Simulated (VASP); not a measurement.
A run of VASP 6.6.1:

POSCAR

```
AlNi3
1.0
    3.5230547267      0.0000000000      0.0000000000
    0.0000000000      3.5230547267      0.0000000000
    0.0000000000      0.0000000000      3.5230547267
Ni Al
3 1
Direct
    0.5000000000      0.5000000000      0.0000000000
    0.5000000000      0.0000000000      0.5000000000
    0.0000000000      0.5000000000      0.5000000000
    0.0000000000      0.0000000000      0.0000000000
```

INCAR.step1

```
  ALGO = Normal
  EDIFF = 1E-5
  ENCUT = 520
  GGA = PE
  ISIF = 2
  ISMEAR = -1
  ISPIN = 2
  KPAR = 4
  LASPH = T
  LCHARG = F
  LMAXMIX = 4
  LORBIT = 11
  LREAL = F
  LWAVE = T
  MAGMOM = 1 1 1 0
  NBANDS = 28
  NELM = 150
  PREC = Accurate
  SIGMA = 0.05
```

Contents of INCAR.step2:

```
  AEXX = 0.1
  ALGO = Normal
  EDIFF = 1E-6
  ENCUT = 520
  ISIF = 2
  ISMEAR = -1
  ISPIN = 2
  ISTART = 1
  KPAR = 4
  LASPH = T
  LCHARG = F
  LHFCALC = T
  LMAXMIX = 4
  LMIXTAU = T
  LORBIT = 11
  LREAL = F
  LWAVE = F
  MAGMOM = 1 1 1 0
  METAGGA = R2SCAN
  NBANDS = 28
  NELM = 150
  PREC = Accurate
  PRECFOCK = Normal
  SIGMA = 0.05
```

KPOINTS

```
k-points
0
Gamma
  4 4 4
```

Potentials or basis: VASP PAW PBE potentials, release 64 (Ni, Al).

The run is started by

```sh
$ cat potpaw_PBE.64/Ni/POTCAR potpaw_PBE.64/Al/POTCAR > POTCAR
$ cp INCAR.step1 INCAR
$ mpirun -np 4 vasp_std > vasp.out
$ cp INCAR.step2 INCAR
$ mpirun -np 4 vasp_std > vasp.out
```

Hardware: 4 MPI ranks on Oxide Virtual Turin-like Processor (shared host).

Problem. Estimate the wall time of this run.

Solution. Run time: 34 min on 4 MPI ranks on Oxide Virtual Turin-like Processor, on a shared host, peak memory 0.19 GiB a rank. Counts: k points 10.
